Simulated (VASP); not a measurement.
Al2O3: single point with LDA

Crystal: Al2O3.

```
Al O
1.0
     2.36435    1.36506    4.29671
    -2.36435    1.36506    4.29671
     0.00000   -2.73012    4.29671
Al O
4 6
Direct
  0.35198 0.35198 0.35198
  0.14802 0.14802 0.14802
  0.64802 0.64802 0.64802
  0.85198 0.85198 0.85198
  0.55583 0.94417 0.25000
  0.25000 0.55583 0.94417
  0.94417 0.25000 0.55583
  0.44417 0.05583 0.75000
  0.75000 0.44417 0.05583
  0.05583 0.75000 0.44417
```

| Item | Value |
| --- | --- |
| Program | VASP 6.6.1 |
| Task | single point |
| Functional | LDA |
| Potentials or basis | VASP PAW LDA potentials, release 64 (Al, O) |
| Cutoff | 600 eV |
| k mesh | 6 × 6 × 6 |
| Occupations | gaussian, width 0.02 eV |
| Spin | no spin polarisation |

```
Pressure               : 0.5 GPa
Largest force          : 0.005 eV/Å
Band gap on the k mesh : 6.45 eV
```

Forces in eV/Å, atoms in the order of the input:
```
Al   0.000  0.000 -0.001
Al   0.000  0.000  0.001
Al   0.000  0.000  0.001
Al   0.000  0.000 -0.001
O   -0.005  0.000  0.000
O    0.003 -0.005  0.000
O    0.003  0.005  0.000
O    0.005  0.000  0.000
O   -0.003  0.005  0.000
O   -0.003 -0.005  0.000
```

Stress tensor (GPa, compression positive):
```
0.58 0.00 0.00
0.00 0.58 0.00
0.00 0.00 0.39
```

Levels at points of the mesh, in eV from the valence-band top:
```
           k point  band 22  band 23  band 24  band 25  band 26  band 27
(0.00, 0.00, 0.00)    -0.04    -0.04     0.00     6.45     9.10    10.80
(0.50, 0.00, 0.00)    -0.94    -0.29    -0.29     9.48     9.48     9.76
(0.50, 0.50, 0.00)    -0.95    -0.78    -0.26     9.46     9.86     9.98
(0.50, 0.50, 0.50)    -0.39    -0.39    -0.39     8.77     8.77    11.02
```

Run time: 2.2 min on 1 thread of Intel(R) Xeon(R) Processor (Emerald Rapids), on a shared host, peak memory 0.25 GiB.

A k mesh can miss the band edges.
